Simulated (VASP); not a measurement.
# ZrVB4 (P6/mmm) in VASP: notebook, part 2 of 2

VASP 6.6.1. Earlier steps stand in the parts before.

### Step 4. Single point, PBE

The input, INCAR:

```
  ALGO = Fast
  EDIFF = 1E-7
  ENCUT = 520
  GGA = PE
  ISIF = 2
  ISMEAR = 0
  LASPH = T
  LCHARG = F
  LREAL = F
  LWAVE = F
  NBANDS = 28
  NELM = 80
  PREC = Accurate
  SIGMA = 0.1
```

The input, KPOINTS:

```
k-points
0
Gamma
  12 12 6
```

The input, POSCAR:

```
ZrVB4
1.0
    3.0846701990      0.0000000000      0.0000000000
   -1.5423350995      2.6714027546      0.0000000000
    0.0000000000      0.0000000000      6.5784955278
Zr V B
1 1 4
Direct
    0.0000000000      0.0000000000      0.5000000000
    0.0000000000      0.0000000000      0.0000000000
    0.3333333333      0.6666666667      0.7724196008
    0.3333333333      0.6666666667      0.2275803992
    0.6666666667      0.3333333333      0.7724196008
    0.6666666667      0.3333333333      0.2275803992
```

Potentials or basis: VASP PAW PBE potentials, release 64 (Zr_sv, V_sv, B).

The run is started by

```bash
$ cat potpaw_PBE.64/Zr_sv/POTCAR potpaw_PBE.64/V_sv/POTCAR potpaw_PBE.64/B/POTCAR > POTCAR
$ mpirun -np 1 vasp_std > vasp.out
```

OUTCAR:

```text
EDIFF = 1E-7
   ENCUT = 520
   GGA = PE
   ISIF = 2
   ISMEAR = 0
   LASPH = T
   LREAL = F
   NELM = 80
   PREC = Accurate

 ion  position               nearest neighbor table
   1  0.000  0.000  0.500-   3 2.53   4 2.53   5 2.53   6 2.53   3 2.53   4 2.53   5 2.53   6 2.53
                             5 2.53   6 2.53   3 2.53   4 2.53   2 3.29   2 3.29
   2  0.000  0.000  0.000-   3 2.33   4 2.33   5 2.33   6 2.33   3 2.33   4 2.33   5 2.33   6 2.33
                             5 2.33   6 2.33   3 2.33   4 2.33   1 3.29   1 3.29
   3  0.333  0.667  0.772-   5 1.78   5 1.78   5 1.78   2 2.33   2 2.33   2 2.33   1 2.53   1 2.53
                             1 2.53
   4  0.333  0.667  0.228-   6 1.78   6 1.78   6 1.78   2 2.33   2 2.33   2 2.33   1 2.53   1 2.53
                             1 2.53
   5  0.667  0.333  0.772-   3 1.78   3 1.78   3 1.78   2 2.33   2 2.33   2 2.33   1 2.53   1 2.53
                             1 2.53
   6  0.667  0.333  0.228-   4 1.78   4 1.78   4 1.78   2 2.33   2 2.33   2 2.33   1 2.53   1 2.53
                             1 2.53

  LATTYP: Found a hexagonal cell.
 ALAT       =     3.0846701990
 C/A-ratio  =     2.1326414506

  Lattice vectors:

 A1 = (   3.0846701990,   0.0000000000,   0.0000000000)
 A2 = (  -1.5423350995,   2.6714027546,   0.0000000000)
 A3 = (   0.0000000000,   0.0000000000,   6.5784955278)

Analysis of symmetry for initial positions (statically):
=====================================================================
 Subroutine PRICEL returns:
 Original cell was already a primitive cell.

 Routine SETGRP: Setting up the symmetry group for a
 hexagonal supercell.

 Subroutine GETGRP returns: Found 24 space group operations
 (whereof 24 operations were pure point group operations)
 out of a pool of 24 trial point group operations.

The static configuration has the point symmetry D_6h.

Analysis of symmetry for dynamics (positions and initial velocities):
=====================================================================
 Subroutine PRICEL returns:
 Original cell was already a primitive cell.

 Routine SETGRP: Setting up the symmetry group for a
 hexagonal supercell.

 Subroutine GETGRP returns: Found 24 space group operations
 (whereof 24 operations were pure point group operations)
 out of a pool of 24 trial point group operations.

The dynamic configuration has the point symmetry D_6h.

 Subroutine INISYM returns: Found 24 space group operations
 (whereof 24 operations are pure point group operations),
 and found     1 'primitive' translations

----------------------------------------------------------------------------------------

                                     Primitive cell

  volume of cell :      54.2094

  direct lattice vectors                    reciprocal lattice vectors
     3.084670199  0.000000000  0.000000000     0.324183765  0.187167584  0.000000000
    -1.542335100  2.671402755  0.000000000     0.000000000  0.374335168  0.000000000
     0.000000000  0.000000000  6.578495528     0.000000000  0.000000000  0.152010440

  length of vectors
     3.084670199  3.084670199  6.578495528     0.374335168  0.374335168  0.152010440

  position of ions in fractional coordinates (direct lattice)
     0.000000000  0.000000000  0.500000000
     0.000000000  0.000000000  0.000000000
[... 46 lines left out ...]
  0.333333 -0.000000  0.000000      6.000000
  0.416667 -0.000000  0.000000      6.000000
[... 16 lines left out ...]
  0.250000  0.000000  0.166667     12.000000
  0.333333 -0.000000  0.166667     12.000000
 [... further k-points ...]
   k-points           NKPTS =     76   k-points in BZ     NKDIM =     76   number of bands    NBANDS=     28
   number of dos      NEDOS =    301   number of ions     NIONS =      6
   total plane-waves  NPLWV =  28800
   dimension x,y,z NGX =    24 NGY =   24 NGZ =   50
   dimension x,y,z NGXF=    48 NGYF=   48 NGZF=  100
   ions per type =               1   1   4
   NGX,Y,Z   is equivalent  to a cutoff of  12.93, 12.93, 12.64 a.u.
   NGXF,Y,Z  is equivalent  to a cutoff of  25.87, 25.87, 25.27 a.u.
 SYSTEM =  unknown system
   PREC   = accura    normal or accurate (medium, high low for compatibility)
   ISTART =      0    job   : 0-new  1-cont  2-samecut
   ICHARG =      2    charge: 1-file 2-atom 10-const
   ISPIN  =      1    spin polarized calculation?
   LNONCOLLINEAR =      F non collinear calculations
   LSORBIT =      F    spin-orbit coupling
   LASPH  =      T    aspherical Exc in radial PAW
   ENCUT  =  520.0 eV  38.22 Ry    6.18 a.u.   5.74  5.74 12.23*2*pi/ulx,y,z
   NELM   =     80;   NELMIN=  2; NELMDL= -5     # of ELM steps
   EDIFF  = 0.1E-06   stopping-criterion for ELM
   LREAL  =      F    real-space projection
   EDIFFG = 0.1E-05   stopping-criterion for IOM
   NSW    =      0    number of steps for IOM
   IBRION =     -1    ionic relax: 0-MD 1-quasi-New 2-CG
   NFREE  =      0    steps in history (QN), initial steepest desc. (CG)
   ISIF   =      2    stress and relaxation
   ISYM   =      2    0-nonsym 1-usesym 2-fastsym
   POTIM  = 0.5000    time-step for ionic-motion
   TEBEG  =    0.0;   TEEND  =   0.0 temperature during run
   PSTRESS=    0.0 pullay stress
   NELECT =      37.0000    total number of electrons
   NUPDOWN=      -1.0000    fix difference up-down
   EMIN   =  10.00;   EMAX   =-10.00  energy-range for DOS
   EFERMI =   0.00;   METHOD = LEGACY
   ISMEAR =     0;   SIGMA  =   0.10  broadening in eV -4-tet -1-fermi 0-gaus
   EFERMI_NEDOS =   21; number of points for ismear=-14 and -15
   IALGO  =     68    algorithm
   IMIX   =      4    mixing-type and parameters
     AMIX     =   0.40;   BMIX     =  1.00
     AMIX_MAG =   1.60;   BMIX_MAG =  1.00
  volume/ion in A,a.u.               =       9.03        60.97
  Fermi-wavevector in a.u.,A,eV,Ry     =   1.441398  2.723847 28.267838  2.077627
  Thomas-Fermi vector in A             =   2.560034
   LORBIT       =      0    0 simple, 1 ext, 2 COOP (PROOUT), +10 PAW based schemes
   GGA     = PE    functional components
   LHFCALC =     F    Hartree Fock is set to
   AEXX    =    0.0000 exact exchange contribution
   IVDW    =     0    specifies the selected vdW correction
   LEPSILON=     F    determine dielectric tensor
   LRPA    =     F    only Hartree local field effects (RPA)
 non-spin polarized calculation
 RMM-DIIS sequential band-by-band and
 Gauss-broadening in eV      SIGMA  =   0.10
  energy-cutoff  :      520.00
  volume of cell :       54.21
 maximum number of plane-waves:      1474
 NGX is ok and might be reduce to    24

 number of electron      37.0000002 magnetization

 Free energy of the ion-electron system (eV)
  ---------------------------------------------------
  ext. energy  EPLUGINS =         0.00000000
  ---------------------------------------------------
  free energy    TOTEN  =       -49.36207907 eV

  energy without entropy =      -49.35045009  energy(sigma->0) =      -49.35626458

 E-fermi :  10.9184     XC(G=0): -12.8165

 val. band max:       10.9101359219   @ k =   0.1667   0.0000   0.5000
 cond. band min:      10.9209100325   @ k =   0.1667   0.0000   0.3333
 fundamental gap:      0.0107741106
 Fermi energy:        10.9184320845

 k-point     1 :       0.0000    0.0000    0.0000
  band No.  band energies     occupation
      1     -54.0982      2.00000
      2     -37.8880      2.00000
      3     -28.0203      2.00000
      4     -27.8570      2.00000
      5     -27.8570      2.00000
      6     -16.3423      2.00000
[... 733 lines left out ...]
     27      16.0494      0.00000
     28      17.8310      0.00000

 [... further k-points ...]

------------------------ aborting loop because EDIFF is reached ----------------------------------------

  FORCE on cell =-STRESS in cart. coord.  units (eV):
  Direction    XX          YY          ZZ          XY          YZ          ZX
  --------------------------------------------------------------------------------------
  -------------------------------------------------------------------------------------
  Total        0.0830429      0.0830429      0.0873468      0.0000000     -0.0000000      0.0000000
  in kB        2.4543598      2.4543598      2.5815638      0.0000000     -0.0000000      0.0000000
  external PRESSURE =       2.4967612 kB  Pullay stress =       0.0000000 kB

 VOLUME and BASIS-vectors are now :
 -----------------------------------------------------------------------------
  energy-cutoff  :      520.00
  volume of cell :       54.21
      direct lattice vectors                 reciprocal lattice vectors
     3.084670199  0.000000000  0.000000000     0.324183765  0.187167584  0.000000000
    -1.542335100  2.671402755  0.000000000     0.000000000  0.374335168  0.000000000
     0.000000000  0.000000000  6.578495528     0.000000000  0.000000000  0.152010440

 POSITION                                       TOTAL-FORCE (eV/Angst)
 -----------------------------------------------------------------------------------
      0.00000      0.00000      3.28925        -0.000000      0.000000     -0.000000
      0.00000      0.00000      0.00000        -0.000000      0.000000     -0.000000
     -0.00000      1.78094      5.08136        -0.000000      0.000000     -0.002110
     -0.00000      1.78094      1.49714        -0.000000      0.000000      0.002110
      1.54234      0.89047      5.08136        -0.000000     -0.000000     -0.002110
      1.54234      0.89047      1.49714         0.000000     -0.000000      0.002110
 -----------------------------------------------------------------------------------
    total drift:                               -0.000000      0.000000      0.000000

  FREE ENERGIE OF THE ION-ELECTRON SYSTEM (eV)
  ---------------------------------------------------
  free  energy   TOTEN  =       -49.3620790741 eV

  energy  without entropy=      -49.3504500925  energy(sigma->0) =      -49.35626458
```

Wall time 8.2 min (1 thread of Oxide Virtual Turin-like, shared host); peak memory 0.22 GiB.

Results:

- Free energy: -49.3621 eV
- Pressure: 0.2 GPa
- Band gap on the k mesh: zero (an odd number of electrons rules out a gap without spin polarisation)

Forces on the atoms (eV/Å):
```
Zr   0.000  0.000  0.000
V    0.000  0.000  0.000
B    0.000  0.000 -0.002
B    0.000  0.000  0.002
B    0.000  0.000 -0.002
B    0.000  0.000  0.002
```

Caveat: an odd number of electrons without spin polarisation forces a metal; a magnetic or distorted state may lie lower.

### Step 5. Relaxation of cell and atoms, PBE

The input, INCAR:

```
  ALGO = Fast
  EDIFF = 1E-6
  EDIFFG = -0.005
  ENCUT = 600
  GGA = PE
  IBRION = 2
  ISIF = 3
  ISMEAR = 0
  LASPH = True
  LCHARG = False
  LREAL = False
  LWAVE = False
  NELM = 60
  NSW = 100
  PREC = Accurate
  SIGMA = 0.1
```

KPOINTS is that of step 4.

The input, POSCAR:

```
ZrVB4
1.0
    3.0809897187      0.0000000000      0.0000000000
   -1.5404948594      2.6682153652      0.0000000000
    0.0000000000      0.0000000000      6.5964445881
Zr V B
1 1 4
Direct
    0.0000000000      0.0000000000      0.5000000000
    0.0000000000      0.0000000000      0.0000000000
    0.3333333333      0.6666666667      0.7725499320
    0.3333333333      0.6666666667      0.2274500680
    0.6666666667      0.3333333333      0.7725499320
    0.6666666667      0.3333333333      0.2274500680
```

The run is started by

```bash
$ cat potpaw_PBE.64/Zr_sv/POTCAR potpaw_PBE.64/V_sv/POTCAR potpaw_PBE.64/B/POTCAR > POTCAR
$ mpirun -np 1 vasp_std > vasp.out
```

It took 18 min on 1 thread of Oxide Virtual Turin-like, shared host; peak memory 0.27 GiB.

Results (log left out):

* Free energy: -49.3658 eV
* Relaxed volume: 9.04 Å³/atom
* Relaxed cell: a = 3.085 Å, b = 3.085 Å, c = 6.580 Å, α = 90.00°, β = 90.00°, γ = 120.00°
* Space group after relaxing (to 0.1 Å): P6/mmm (No. 191)
* Energy gained by relaxing: 2.5 meV/atom
* Ionic steps: 6
* Pressure after relaxing: 0.0 GPa
* Largest force after relaxing: 0.004 eV/Å
* Band gap on the k mesh: zero (an odd number of electrons rules out a gap without spin polarisation)

Forces on the atoms (eV/Å):
```
Zr   0.000  0.000  0.000
V    0.000  0.000  0.000
B    0.000  0.000 -0.004
B    0.000  0.000  0.004
B    0.000  0.000 -0.004
B    0.000  0.000  0.004
```

The path:
```tsv
step	energy change (eV)	largest force (eV/Å)	pressure (GPa)	volume (Å³)
1	0.0000	0.0150	0.27	54.23
2	-0.0151	0.0052	-0.39	54.35
3	-0.0151	0.0058	-0.43	54.35
4	-0.0151	0.0053	-0.28	54.33
5	-0.0152	0.0020	0.12	54.23
6	-0.0152	0.0037	0.00	54.25
```

Final structure:
```
CELL_PARAMETERS angstrom
3.08550 0.00000 0.00000
-1.54275 2.67212 0.00000
0.00000 0.00000 6.58047
ATOMIC_POSITIONS crystal
Zr 0.00000 0.00000 0.50000
V 0.00000 0.00000 0.00000
B 0.33333 0.66667 0.77241
B 0.33333 0.66667 0.22759
B 0.66667 0.33333 0.77241
B 0.66667 0.33333 0.22759
```

Levels at points of the mesh, in eV from the Fermi level:
| k point | band 14 | band 15 | band 16 | band 17 | band 18 | band 19 | band 20 | band 21 | band 22 |
| --- | --- | --- | --- | --- | --- | --- | --- | --- | --- |
| (0.00, 0.00, 0.00) | -3.00 | -2.49 | -1.23 | -1.23 | -1.20 | -1.20 | -0.15 | -0.15 | 0.95 |
| (0.50, 0.00, 0.00) | -4.65 | -3.96 | -3.78 | -3.19 | -3.18 | 0.74 | 0.81 | 1.22 | 2.44 |
| (0.00, 0.00, 0.50) | -3.17 | -2.24 | -2.24 | -0.97 | -0.97 | -0.49 | -0.16 | 1.26 | 1.26 |
| (0.50, 0.00, 0.50) | -4.57 | -4.45 | -3.48 | -3.47 | -2.72 | 0.43 | 0.81 | 1.78 | 2.07 |

Caveat: an odd number of electrons without spin polarisation forces a metal; a magnetic or distorted state may lie lower.
